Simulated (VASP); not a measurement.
Set up this calculation in VASP 6.6.1, as the native input.

```
Task                   : relaxation of cell and atoms
Functional             : PBE
Dispersion             : D3(BJ)
Potentials or basis    : VASP PAW PBE potentials, release 64 (Sc_sv, Al)
Cutoff                 : 500 eV
k mesh                 : 10 × 10 × 10
Occupations            : gaussian, width 0.1 eV
Spin                   : no spin polarisation
Dipole correction      : no
Further INCAR settings : ALGO = Normal; EDIFF = 1e-07; IBRION = 2; EDIFFG = -0.002; NSW = 100; ISIF = 3
```

The structure of ScAl3 lies in POSCAR:

```
ScAl3
1.0
    4.0878065700      0.0000000000      0.0000000000
    0.0000000000      4.0878065700      0.0000000000
    0.0000000000      0.0000000000      4.0878065700
Sc Al
1 3
Direct
    0.0000000000      0.0000000000      0.0000000000
    0.5000000000      0.0000000000      0.5000000000
    0.0000000000      0.5000000000      0.5000000000
    0.5000000000      0.5000000000      0.0000000000
```

These files were run (other wordings do the same):

INCAR

```
PREC = Accurate
ENCUT = 500
EDIFF = 1E-7
ISMEAR = 0
SIGMA = 0.1
LREAL = F
LASPH = T
NELM = 120
ALGO = Normal
ISIF = 3
LWAVE = F
LCHARG = F
GGA = PE
IVDW = 12
IBRION = 2
NSW = 100
EDIFFG = -0.002
GGA_COMPAT = F
NELMIN = 4
```

KPOINTS

```
regular mesh
0
Gamma
  10 10 10
```

Potentials or basis: VASP PAW PBE potentials, release 64 (Sc_sv, Al).

Run with:

```console
$ cat potpaw_PBE.64/Sc_sv/POTCAR potpaw_PBE.64/Al/POTCAR > POTCAR
$ mpirun -np 1 vasp_std > vasp.out
```

Results of the run:

| Quantity | Value |
| --- | --- |
| Relaxed volume | 16.60 Å³/atom |
| Relaxed cell | a = 4.049 Å, b = 4.049 Å, c = 4.049 Å, α = 90.00°, β = 90.00°, γ = 90.00° |
| Space group after relaxing (to 0.1 Å) | Pm-3m (No. 221) |
| Energy gained by relaxing | 3.9 meV/atom |
| Ionic steps | 3 |
| Pressure after relaxing | 0.0 GPa |
| Band gap on the k mesh | zero (bands 10 and 11 overlap by 4.02 eV) |
| Dispersion energy per atom | -0.390 eV |

It took 100 s on 1 thread of Intel(R) Xeon(R) Processor (Emerald Rapids) (shared host), peak memory 0.21 GiB.
